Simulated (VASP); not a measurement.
Crystal: B5C2.

```
CELL_PARAMETERS angstrom
0.00000 3.35380 3.35380
3.35380 0.00000 3.35380
3.35380 3.35380 0.00000
ATOMIC_POSITIONS crystal
B 0.50000 0.50000 0.50000
B 0.36100 0.36100 0.36100
B 0.36100 0.36100 0.91699
B 0.36100 0.91699 0.36100
B 0.91699 0.36100 0.36100
C 0.00000 0.00000 0.00000
C 0.75000 0.75000 0.75000
```

The cell was generated, and may not be a known phase.

```yaml
Program: VASP 6.6.1
Task: relaxation of cell and atoms
Functional: PBE
Potentials_or_basis: VASP PAW PBE potentials, release 64 (B, C)
Cutoff: 600 eV
k_mesh: 4 × 4 × 4
Occupations: gaussian, width 0.2 eV
Spin: no spin polarisation
```

At the start: pressure -18.9 GPa; volume 10.78 Å³/atom.

Q: Where does the relaxation end?

A: Over 6 steps the energy falls by 336.8 meV/atom and the volume is 8.66 Å³/atom (-19.6 %); space group F-43m (No. 216, to 0.1 Å) before and after.

Step by step:
| step | energy change (eV) | largest force (eV/Å) | pressure (GPa) | volume (Å³) |
| --- | --- | --- | --- | --- |
| 1 | 0.0000 | 3.7291 | -18.87 | 75.45 |
| 2 | -2.1993 | 1.8342 | -1.86 | 62.42 |
| 3 | -2.2663 | 0.5201 | -6.72 | 64.08 |
| 4 | -2.2675 | 0.6734 | -6.16 | 63.87 |
| 5 | -2.3549 | 0.0828 | 1.37 | 60.12 |
| 6 | -2.3576 | 0.0394 | 0.15 | 60.65 |

Final structure:
```
B C
1.0
     0.00000    3.11849    3.11849
     3.11849    0.00000    3.11849
     3.11849    3.11849    0.00000
B C
5 2
Direct
  0.50000 0.50000 0.50000
  0.34914 0.34914 0.34914
  0.34914 0.34914 0.95256
  0.34914 0.95256 0.34914
  0.95256 0.34914 0.34914
  0.00000 0.00000 0.00000
  0.75000 0.75000 0.75000
```

Caveat: the k points lie up to 0.44 Å⁻¹ apart in the final cell, too coarse for converged energies and pressures of a metal; the volume moved by over 15 % at a fixed basis, so the end points are rough; the highest band is partly filled, so the run has too few bands; an odd number of electrons without spin polarisation forces a metal; a magnetic or distorted state may lie lower; the relaxation stopped at a loose force limit of 0.08 eV/Å, so its end isn't a converged minimum.

Time and hardware: the PBE cell relaxation behind this (7 atoms in its input) needed 1.7 min of wall time on one MPI rank of Intel Xeon (Emerald Rapids). Command: `mpirun -np 1 vasp_std > vasp.out`. The host was shared with other jobs, which can slow a run.
